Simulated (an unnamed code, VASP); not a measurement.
**Si2Ni: VASP beside the unnamed code**

File INCAR:

```
SYSTEM = Si2Ni
PREC = Accurate ; ENCUT = 600
EDIFF = 1E-6 ; ISMEAR = 0
SIGMA = 0.1 ; LREAL = .False.
LASPH = .True. ; NELM = 100
ALGO = Normal ; ISIF = 3
LWAVE = .False. ; LCHARG = .False.
GGA = PE ; IBRION = 2
NSW = 100 ; EDIFFG = -0.01
```

File KPOINTS:

```
regular mesh
0
Gamma
  14 14 14
  0 0 0
```

Contents of POSCAR:

```
Si2Ni
1.0
    3.5294645363      0.0000000000      0.0000000000
    0.0000000000      3.5294645363      0.0000000000
    0.0000000000      0.0000000000      3.3487271827
Si Ni
2 1
Direct
    0.0000000000      0.5000000000      0.5000000000
    0.5000000000      0.0000000000      0.5000000000
    0.0000000000      0.0000000000      0.0000000000
```

Input for the unnamed code:

```yaml
crystal:
  lattice:
    - [3.5294645363, 0.0, 0.0]
    - [0.0, 3.5294645363, 0.0]
    - [0.0, 0.0, 3.3487271827]
  atoms:
    - { symbol: Si, position: [0.0, 0.5, 0.5] }
    - { symbol: Si, position: [0.5, 0.0, 0.5] }
    - { symbol: Ni, position: [0.0, 0.0, 0.0] }
basis:
  ecutwfc: 420
kpoints:
  mp_grid: { grid: [14, 14, 14] }
hamiltonian:
  xc: pbe
scf:
  occupations: { method: gaussian, width: 0.1 }
output:
  forces: true
  stress: true
  eigenvalues: true
relax:
  adjacent_minimum: "off"
  f_tol: 0.01
  max_steps: 80
  cell: { stress_tol: 0.05 }
```

Alike in both runs: task relaxation of cell and atoms; functional PBE; k mesh 14 × 14 × 14; occupations gaussian, width 0.1 eV; no spin polarisation.

|  | VASP | unnamed code |
| --- | --- | --- |
| version | VASP 6.6.1 | unnamed code |
| potentials or method | VASP PAW PBE potentials, release 64 (Si, Ni) | scalar-relativistic, plane waves, PAW |
| plane-wave cutoff (eV) | 600 | 420 |
| valence electrons in the cell | 18 | 26 |

|  | VASP | unnamed code | unnamed code less VASP |
| --- | --- | --- | --- |
| gap on the k mesh at the Fermi level, each at its own relaxed structure (eV) | none | none | - |
| relaxed volume (Å³/atom) | 13.88 | 13.88 | -0.002 |
| relaxed length of the cell vector where the two differ most in proportion (Å) | 3.248 | 3.247 | -0.0012 |

A gap of «none» marks a metal or a gap that the smearing closes. VASP's potentials hold 18 valence electrons a cell and the unnamed code's 26, so a difference there can come from the potentials and not from the codes.

Time and hardware:

- unnamed code: 198 s of wall time on 1 thread of an Intel Xeon at 2.5 GHz (Skylake/Cascade Lake), started by `dft run input.yaml --threads 1 --pin off --max-ram 2560MiB --backend cpu --events-out ev --progress --plain --runs-dir out`.

Each run was timed once on a host shared with other jobs, which can slow it. The unnamed code's time covers its whole relaxation, of 7 steps. The unnamed code was a development build. These times show the scale of the cost.
